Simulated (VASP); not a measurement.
# Li (P6_3/mmc) in VASP: notebook, part 2 of 2

VASP 6.6.1. The steps go on from the part before.

### 3 Relaxation of cell and atoms, PBEsol

This run uses another cell than the first one, of 20.17 Å³/atom.

File INCAR:

```
SYSTEM = Li
PREC = Accurate ; ENCUT = 600
EDIFF = 1E-6 ; ISMEAR = -1
SIGMA = 0.1 ; LREAL = .False.
LASPH = .True. ; NELM = 80
ALGO = Normal ; ISIF = 3
LWAVE = .False. ; LCHARG = .False.
GGA = PS ; IBRION = 2
NSW = 60 ; EDIFFG = -0.005
```

File KPOINTS:

```
Automatic mesh
0
Gamma
  14 14 8
  0 0 0
```

File POSCAR:

```
Li
1.0
    3.0636873002      0.0000000000      0.0000000000
   -1.5318436501      2.6532310312      0.0000000000
    0.0000000000      0.0000000000      4.9631734262
Li
2
Direct
    0.3333333333      0.6666666667      0.2500000000
    0.6666666667      0.3333333333      0.7500000000
```

Potentials or basis: VASP PAW PBE potentials, release 64 (Li_sv).

Launch:

```bash
$ cat potpaw_PBE.64/Li_sv/POTCAR > POTCAR
$ mpirun -np 1 vasp_std > vasp.out
```

OUTCAR:

```text
SYSTEM = Li
   PREC = Accurate
   ENCUT = 600
   EDIFF = 1E-6
   ISMEAR = -1
   LREAL = .False.
   LASPH = .True.
   NELM = 80
   ISIF = 3
   GGA = PS
   IBRION = 2
   NSW = 60
   EDIFFG = -0.005

 ion  position               nearest neighbor table
   1  0.333  0.667  0.250-
   2  0.667  0.333  0.750-

  LATTYP: Found a hexagonal cell.
 ALAT       =     3.0636873002
 C/A-ratio  =     1.6200000000

  Lattice vectors:

 A1 = (   3.0636873002,   0.0000000000,   0.0000000000)
 A2 = (  -1.5318436501,   2.6532310312,   0.0000000000)
 A3 = (   0.0000000000,   0.0000000000,   4.9631734262)

Analysis of symmetry for initial positions (statically):
=====================================================================
 Subroutine PRICEL returns:
 Original cell was already a primitive cell.

 Routine SETGRP: Setting up the symmetry group for a
 hexagonal supercell.

 Subroutine GETGRP returns: Found 24 space group operations
 (whereof 12 operations were pure point group operations)
 out of a pool of 24 trial point group operations.
[... 172 lines left out ...]
  -------------------------------------------------------------------------------------
  Total       -0.0399169     -0.0399169      0.0149582      0.0000000      0.0000000      0.0000000
  in kB       -1.5852169     -1.5852169      0.5940333      0.0000000      0.0000000      0.0000000
  external PRESSURE =      -0.8588002 kB  Pullay stress =       0.0000000 kB
[... 203 lines left out ...]
--------------------------------------- Ionic step        7  -------------------------------------------

 number of electron       6.0000003 magnetization

 Free energy of the ion-electron system (eV)
  ---------------------------------------------------
  ext. energy  EPLUGINS =         0.00000000
  ---------------------------------------------------
  free energy    TOTEN  =        -3.95261482 eV

  energy without entropy =       -3.92197585  energy(sigma->0) =       -3.93729534

 E-fermi :   0.6412     XC(G=0):  -7.0461

 val. band max:        0.6308489275   @ k =   0.5000   0.0000   0.1250
 cond. band min:       0.6499206215   @ k =   0.1429   0.0000   0.1250
 fundamental gap:      0.0190716940
 Fermi energy:         0.6411713411

 k-point     1 :       0.0000    0.0000    0.0000
  band No.  band energies     occupation
      1     -45.2303      2.00000
      2     -45.2104      2.00000
      3      -2.9130      2.00000
      4       0.6275      1.06824
      5       3.6146      0.00000
      6      13.2432      0.00000
      7      13.2432      0.00000
[... 221 lines left out ...]
 k-point    24 :       0.3571    0.2857    0.0000
  band No.  band energies     occupation
      1     -45.2065      2.00000
      2     -45.2050      2.00000
      3       1.7356      0.00004
      4       2.6251      0.00000
      5       3.4889      0.00000
      6       6.6522      0.00000
      7       6.9604      0.00000

 [... further k-points ...]

------------------------ aborting loop because EDIFF is reached ----------------------------------------

  FORCE on cell =-STRESS in cart. coord.  units (eV):
  Direction    XX          YY          ZZ          XY          YZ          ZX
  --------------------------------------------------------------------------------------
  -------------------------------------------------------------------------------------
  Total       -0.0013430     -0.0013430     -0.0007515      0.0000000     -0.0000000      0.0000000
  in kB       -0.0536863     -0.0536863     -0.0300388      0.0000000     -0.0000000      0.0000000
  external PRESSURE =      -0.0458038 kB  Pullay stress =       0.0000000 kB
[... 17 lines left out ...]
  FREE ENERGIE OF THE ION-ELECTRON SYSTEM (eV)
  ---------------------------------------------------
  free  energy   TOTEN  =        -3.9526148218 eV

  energy  without entropy=       -3.9219758490  energy(sigma->0) =       -3.93729534

 reached required accuracy - stopping structural energy minimisation
```

CONTCAR:

```text
Li
   1.00000000000000
     3.0473577556967513    0.0000000000000000    0.0000000000000000
    -1.5236788778483756    2.6390892308283576   -0.0000000000000000
     0.0000000000000000    0.0000000000000000    4.9837109658665177
  Li
     2
Direct
     0.3333333332999970    0.6666666667000030    0.2500000000000000
     0.6666666667000030    0.3333333332999970    0.7500000000000000

  0.00000000E+00  0.00000000E+00  0.00000000E+00
  0.00000000E+00  0.00000000E+00  0.00000000E+00
```

Run time: 62 s. Hardware: 1 thread of Intel Xeon (Emerald Rapids), shared host; peak memory 0.17 GiB.

Results:

- Free energy: -3.9526 eV
- Relaxed volume: 20.04 Å³/atom
- Relaxed cell: a = 3.047 Å, b = 3.047 Å, c = 4.984 Å, α = 90.00°, β = 90.00°, γ = 120.00°
- Space group after relaxing (to 0.1 Å): P6_3/mmc (No. 194)
- Energy gained by relaxing: 0.1 meV/atom
- Ionic steps: 7
- Pressure after relaxing: 0.0 GPa
- Band gap on the k mesh: zero (bands 3 and 4 overlap by 4.38 eV)

The path:
```csv
step,energy change (eV),largest force (eV/Å),pressure (GPa),volume (Å³)
1,0.0000,0.0000,-0.09,40.34
2,-0.0001,0.0000,-0.06,40.28
3,-0.0002,0.0000,0.00,40.09
4,-0.0001,0.0000,0.12,39.71
5,-0.0002,0.0000,0.03,40.00
6,-0.0002,0.0000,0.02,40.03
7,-0.0002,0.0000,0.00,40.08
```

Final structure:
```cif
data_structure
_symmetry_space_group_name_H-M 'P 1'
_symmetry_Int_Tables_number 1
_cell_length_a 3.0474
_cell_length_b 3.0474
_cell_length_c 4.9837
_cell_angle_alpha 90.000
_cell_angle_beta 90.000
_cell_angle_gamma 120.000
_cell_volume 40.08
loop_
_atom_site_label
_atom_site_type_symbol
_atom_site_fract_x
_atom_site_fract_y
_atom_site_fract_z
_atom_site_occupancy
Li1 Li 0.33333 0.66667 0.25000 1
Li2 Li 0.66667 0.33333 0.75000 1
```

Caveat: the cutoff is under 1.25 times the usual one of these potentials, so pressure, stress and relaxed cells hold a basis-set (Pulay) error; the PAW data sets were made with another functional, which shifts forces and pressure a little.

### 4 Relaxation of shape and atoms at fixed volume, PBEsol

This run uses another cell than the first one, of 8.70 Å³/atom.

File INCAR:

```
SYSTEM = Li
ALGO = Normal
EDIFF = 1E-7
EDIFFG = -0.005
ENCUT = 600
GGA = PS
IBRION = 2
ISIF = 4
ISMEAR = -1
LASPH = .True.
LCHARG = .False.
LREAL = .False.
LWAVE = .False.
NELM = 80
NSW = 50
PREC = Accurate
SIGMA = 0.1
```

File KPOINTS:

```
k-points
0
Gamma
  14 14 8
  0 0 0
```

File POSCAR:

```
Li
1.0
    2.3077956410      0.0000000000      0.0000000000
   -1.1538978205      1.9986096519      0.0000000000
    0.0000000000      0.0000000000      3.7727182542
Li
2
Direct
    0.3333333333      0.6666666667      0.2500000000
    0.6666666667      0.3333333333      0.7500000000
```

Potentials or basis: VASP PAW PBE potentials, release 64 (Li_sv).

Launch:

```bash
$ cat potpaw_PBE.64/Li_sv/POTCAR > POTCAR
$ mpirun -np 1 vasp_std > vasp.out
```

OUTCAR:

```text
SYSTEM = Li
   EDIFF = 1E-7
   EDIFFG = -0.005
   ENCUT = 600
   GGA = PS
   IBRION = 2
   ISIF = 4
   ISMEAR = -1
   LASPH = .True.
   LREAL = .False.
   NELM = 80
   NSW = 50
   PREC = Accurate

 ion  position               nearest neighbor table
   1  0.333  0.667  0.250-   2 2.31   2 2.31   2 2.31   2 2.31   2 2.31   2 2.31
   2  0.667  0.333  0.750-   1 2.31   1 2.31   1 2.31   1 2.31   1 2.31   1 2.31

  LATTYP: Found a hexagonal cell.
 ALAT       =     2.3077956410
 C/A-ratio  =     1.6347713754

  Lattice vectors:

 A1 = (   2.3077956410,   0.0000000000,   0.0000000000)
 A2 = (  -1.1538978205,   1.9986096519,   0.0000000000)
 A3 = (   0.0000000000,   0.0000000000,   3.7727182542)

Analysis of symmetry for initial positions (statically):
=====================================================================
 Subroutine PRICEL returns:
 Original cell was already a primitive cell.

 Routine SETGRP: Setting up the symmetry group for a
 hexagonal supercell.

 Subroutine GETGRP returns: Found 24 space group operations
 (whereof 12 operations were pure point group operations)
 out of a pool of 24 trial point group operations.

The static configuration has the point symmetry D_3d.
 The point group associated with its full space group is D_6h.

Analysis of symmetry for dynamics (positions and initial velocities):
=====================================================================
 Subroutine PRICEL returns:
 Original cell was already a primitive cell.

 Routine SETGRP: Setting up the symmetry group for a
 hexagonal supercell.

 Subroutine GETGRP returns: Found 24 space group operations
 (whereof 12 operations were pure point group operations)
 out of a pool of 24 trial point group operations.

The dynamic configuration has the point symmetry D_3d.
 The point group associated with its full space group is D_6h.

 Subroutine INISYM returns: Found 24 space group operations
 (whereof 12 operations are pure point group operations),
 and found     1 'primitive' translations

----------------------------------------------------------------------------------------

                                     Primitive cell

  volume of cell :      17.4012

  direct lattice vectors                    reciprocal lattice vectors
     2.307795641  0.000000000  0.000000000     0.433313931  0.250173914  0.000000000
    -1.153897820  1.998609652  0.000000000     0.000000000  0.500347829  0.000000000
     0.000000000  0.000000000  3.772718254     0.000000000  0.000000000  0.265060875

  length of vectors
     2.307795641  2.307795641  3.772718254     0.500347829  0.500347829  0.265060875

  position of ions in fractional coordinates (direct lattice)
     0.333333333  0.666666667  0.250000000
     0.666666667  0.333333333  0.750000000

  ion indices of the primitive-cell ions
   primitive index   ion index
                 1           1
                 2           2

----------------------------------------------------------------------------------------

 KPOINTS: k-points

[... 49 lines left out ...]
   k-points           NKPTS =    120   k-points in BZ     NKDIM =    120   number of bands    NBANDS=      7
   number of dos      NEDOS =    301   number of ions     NIONS =      2
   total plane-waves  NPLWV =   9720
   dimension x,y,z NGX =    18 NGY =   18 NGZ =   30
   dimension x,y,z NGXF=    36 NGYF=   36 NGZF=   60
   ions per type =               2
   NGX,Y,Z   is equivalent  to a cutoff of  12.97, 12.97, 13.22 a.u.
   NGXF,Y,Z  is equivalent  to a cutoff of  25.93, 25.93, 26.44 a.u.
 SYSTEM =  Li
   PREC   = accura    normal or accurate (medium, high low for compatibility)
   ISTART =      0    job   : 0-new  1-cont  2-samecut
   ICHARG =      2    charge: 1-file 2-atom 10-const
   ISPIN  =      1    spin polarized calculation?
   LNONCOLLINEAR =      F non collinear calculations
   LSORBIT =      F    spin-orbit coupling
   LASPH  =      T    aspherical Exc in radial PAW
   ENCUT  =  600.0 eV  44.10 Ry    6.64 a.u.   4.61  4.61  7.54*2*pi/ulx,y,z
   NELM   =     80;   NELMIN=  2; NELMDL= -5     # of ELM steps
   EDIFF  = 0.1E-06   stopping-criterion for ELM
   LREAL  =      F    real-space projection
   EDIFFG = -.5E-02   stopping-criterion for IOM
   NSW    =     50    number of steps for IOM
   IBRION =      2    ionic relax: 0-MD 1-quasi-New 2-CG
   NFREE  =      1    steps in history (QN), initial steepest desc. (CG)
   ISIF   =      4    stress and relaxation
   ISYM   =      2    0-nonsym 1-usesym 2-fastsym
   POTIM  = 0.5000    time-step for ionic-motion
   TEBEG  =    0.0;   TEEND  =   0.0 temperature during run
   PSTRESS=    0.0 pullay stress
   NELECT =       6.0000    total number of electrons
   NUPDOWN=      -1.0000    fix difference up-down
   EMIN   =  10.00;   EMAX   =-10.00  energy-range for DOS
   EFERMI =   0.00;   METHOD = LEGACY
   ISMEAR =    -1;   SIGMA  =   0.10  broadening in eV -4-tet -1-fermi 0-gaus
   EFERMI_NEDOS =   21; number of points for ismear=-14 and -15
   IALGO  =     38    algorithm
   IMIX   =      4    mixing-type and parameters
     AMIX     =   0.40;   BMIX     =  1.00
     AMIX_MAG =   1.60;   BMIX_MAG =  1.00
  volume/ion in A,a.u.               =       8.70        58.71
  Fermi-wavevector in a.u.,A,eV,Ry     =   1.147974  2.169356 17.930357  1.317844
  Thomas-Fermi vector in A             =   2.284651
   LORBIT       =      0    0 simple, 1 ext, 2 COOP (PROOUT), +10 PAW based schemes
   GGA     = PS    functional components
   LHFCALC =     F    Hartree Fock is set to
   AEXX    =    0.0000 exact exchange contribution
   IVDW    =     0    specifies the selected vdW correction
   LEPSILON=     F    determine dielectric tensor
   LRPA    =     F    only Hartree local field effects (RPA)
 conjugate gradient relaxation of ions
 non-spin polarized calculation
  energy-cutoff  :      600.00
  volume of cell :       17.40
 maximum number of plane-waves:       598
   NGX =  9   NGY =  9   NGZ = 15

--------------------------------------- Ionic step        1  -------------------------------------------

 number of electron       5.9999995 magnetization

 Free energy of the ion-electron system (eV)
  ---------------------------------------------------
  ext. energy  EPLUGINS =         0.00000000
  ---------------------------------------------------
  free energy    TOTEN  =        -2.14017885 eV

  energy without entropy =       -2.11637531  energy(sigma->0) =       -2.12827708

------------------------ aborting loop because EDIFF is reached ----------------------------------------

  FORCE on cell =-STRESS in cart. coord.  units (eV):
  Direction    XX          YY          ZZ          XY          YZ          ZX
  --------------------------------------------------------------------------------------
  -------------------------------------------------------------------------------------
  Total        5.0518392      5.0518392      5.0815474      0.0000000      0.0000000      0.0000000
  in kB      465.1364757    465.1364758    467.8717916      0.0000000      0.0000000      0.0000000
  external PRESSURE =     466.0482477 kB  Pullay stress =       0.0000000 kB
[... 59 lines left out ...]
--------------------------------------- Ionic step        3  -------------------------------------------

 number of electron       5.9999995 magnetization

 Free energy of the ion-electron system (eV)
  ---------------------------------------------------
  ext. energy  EPLUGINS =         0.00000000
  ---------------------------------------------------
  free energy    TOTEN  =        -2.14021963 eV

  energy without entropy =       -2.11632332  energy(sigma->0) =       -2.12827147

 E-fermi :   4.0278     XC(G=0):  -9.4440

 val. band max:        3.9834319275   @ k =   0.2857   0.1429   0.5000
 cond. band min:       4.0833937589   @ k =   0.4286   0.1429   0.0000
 fundamental gap:      0.0999618314
 Fermi energy:         4.0277967587

 k-point     1 :       0.0000    0.0000    0.0000
  band No.  band energies     occupation
      1     -41.0830      2.00000
      2     -40.7225      2.00000
      3       0.0618      2.00000
      4       3.3830      1.99684
      5      11.2437      0.00000
      6      25.9764      0.00000
      7      25.9764      0.00000
[... 221 lines left out ...]
 k-point    24 :       0.3571    0.2857    0.0000
  band No.  band energies     occupation
      1     -40.6507      2.00000
      2     -40.6238      2.00000
      3       5.4227      0.00000
      4       7.7791      0.00000
      5       8.8606      0.00000
      6      14.0803      0.00000
      7      14.7204      0.00000

 [... further k-points ...]

------------------------ aborting loop because EDIFF is reached ----------------------------------------

  FORCE on cell =-STRESS in cart. coord.  units (eV):
  Direction    XX          YY          ZZ          XY          YZ          ZX
  --------------------------------------------------------------------------------------
  -------------------------------------------------------------------------------------
  Total        5.0566955      5.0566956      5.0699269     -0.0000000      0.0000000      0.0000000
  in kB      465.5836134    465.5836135    466.8018635     -0.0000000      0.0000000      0.0000000
  external PRESSURE =     465.9896968 kB  Pullay stress =       0.0000000 kB
[... 17 lines left out ...]
  FREE ENERGIE OF THE ION-ELECTRON SYSTEM (eV)
  ---------------------------------------------------
  free  energy   TOTEN  =        -2.1402196286 eV

  energy  without entropy=       -2.1163233151  energy(sigma->0) =       -2.12827147

 reached required accuracy - stopping structural energy minimisation
```

OSZICAR:

```text
N       E                     dE             d eps       ncg     rms          rms(c)
DAV:   1     0.117863050776E+02    0.11786E+02   -0.38969E+03  1694   0.103E+03
DAV:   2    -0.109449751210E+01   -0.12881E+02   -0.11737E+02  2450   0.775E+01
DAV:   3    -0.200954076510E+01   -0.91504E+00   -0.90335E+00  2079   0.314E+01
[... 19 lines left out ...]
DAV:   2    -0.214020723641E+01   -0.29819E-05   -0.16807E-05  2373   0.481E-02    0.311E-02
DAV:   3    -0.214022045009E+01   -0.13214E-04   -0.27569E-06  2247   0.197E-02    0.557E-04
DAV:   4    -0.214021985116E+01    0.59893E-06   -0.16686E-08  2002   0.112E-03    0.294E-04
DAV:   5    -0.214021963681E+01    0.21434E-06   -0.12613E-09  1071   0.445E-04    0.228E-05
DAV:   6    -0.214021962859E+01    0.82255E-08   -0.25512E-10   938   0.129E-04
   3 F= -.21402196E+01 E0= -.21282715E+01  d E =-.407823E-04
```

Wall time 23 s (1 thread of Intel Xeon 8481C, shared host); peak memory 0.13 GiB.

What came out:

| Item | Value |
| --- | --- |
| Free energy | -2.1402 eV |
| Energy gained by relaxing | 0.0 meV/atom |
| Ionic steps | 3 |
| Pressure after relaxing | 46.6 GPa |
| Band gap on the k mesh | zero (bands 3 and 4 overlap by 5.73 eV) |

Stress tensor (GPa, compression positive):
```
46.56  0.00  0.00
 0.00 46.56  0.00
 0.00  0.00 46.68
```

Final structure:
```cif
data_structure
_symmetry_space_group_name_H-M 'P 1'
_symmetry_Int_Tables_number 1
_cell_length_a 2.3056
_cell_length_b 2.3056
_cell_length_c 3.7799
_cell_angle_alpha 90.000
_cell_angle_beta 90.000
_cell_angle_gamma 120.000
_cell_volume 17.40
loop_
_atom_site_label
_atom_site_type_symbol
_atom_site_fract_x
_atom_site_fract_y
_atom_site_fract_z
_atom_site_occupancy
Li1 Li 0.33333 0.66667 0.25000 1
Li2 Li 0.66667 0.33333 0.75000 1
```

Caveat: the cutoff is under 1.25 times the usual one of these potentials, so pressure, stress and relaxed cells hold a basis-set (Pulay) error; the PAW data sets were made with another functional, which shifts forces and pressure a little.

### 5 The runs side by side

| task | cell | cutoff (eV) | gap on the mesh (eV) | pressure (GPa) |
| --- | --- | --- | --- | --- |
| single point | a = 3.058, b = 3.058, c = 4.998 Å, angles 90.0, 90.0, 120.0°, 2 atoms | 520 | none | - |
| relaxation of cell and atoms | relaxed from a = 3.064, b = 3.064, c = 4.963 Å, angles 90.0, 90.0, 120.0°, 2 atoms | 600 | none | 0.0 |
| relaxation of shape and atoms at fixed volume | relaxed from a = 2.308, b = 2.308, c = 3.773 Å, angles 90.0, 90.0, 120.0°, 2 atoms | 600 | none | 46.6 |

Alike in all rows: level PBEsol; potentials or basis VASP PAW PBE potentials, release 64 (Li_sv); no spin polarisation; k mesh 14 × 14 × 8; smearing fermi-dirac 0.1 eV.

Caveats: the cutoff is under 1.25 times the usual one of these potentials, so pressure, stress and relaxed cells hold a basis-set (Pulay) error; the PAW data sets were made with another functional, which shifts forces and pressure a little.

Absolute energies hang on the potentials; compare differences alone.

The gap in the log of VASP goes by the Fermi energy; the results here count the filled bands.